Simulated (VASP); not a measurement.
MgTl2: single point with PBE

System: MgTl2, a sheet with vacuum.

```
Mg Tl
1.0
     5.55341    0.00000    0.00000
    -2.77671    4.80940    0.00000
     0.00000    0.00000   23.80000
Mg Tl
1 2
Cartesian
  0.0000 0.0000 7.0000
  0.0000 3.2063 7.0000
  2.7767 1.6031 7.0000
```

The cell was generated, and may not be a known phase.

- Program: VASP 6.6.1
- Task: single point
- Functional: PBE
- Potentials or basis: VASP PAW PBE potentials, release 64 (Mg, Tl_d)
- Cutoff: 520 eV
- k mesh: 3 × 3 × 1
- Occupations: gaussian, width 0.1 eV
- Spin: no spin polarisation

* Band gap on the k mesh: zero (bands 14 and 15 overlap by 1.29 eV)
* Work function of the upper face: 3.84 eV
* Work function of the lower face: 3.84 eV

Levels at points of the mesh, in eV from the Fermi level:
```
           k point  band 10  band 11  band 12  band 13  band 14  band 15  band 16  band 17
(0.00, 0.00, 0.00)   -11.26    -7.93    -3.14    -0.78     0.23     0.23     0.96     1.51
```

Wall time 2.8 min on 1 thread of Intel Xeon 8481C, with other jobs on the host, peak memory 0.61 GiB.

Caveat: the k points lie up to 0.44 Å⁻¹ apart, too coarse for converged energies and pressures of a metal; spin-orbit coupling is left out, which moves the levels of the heavy elements.
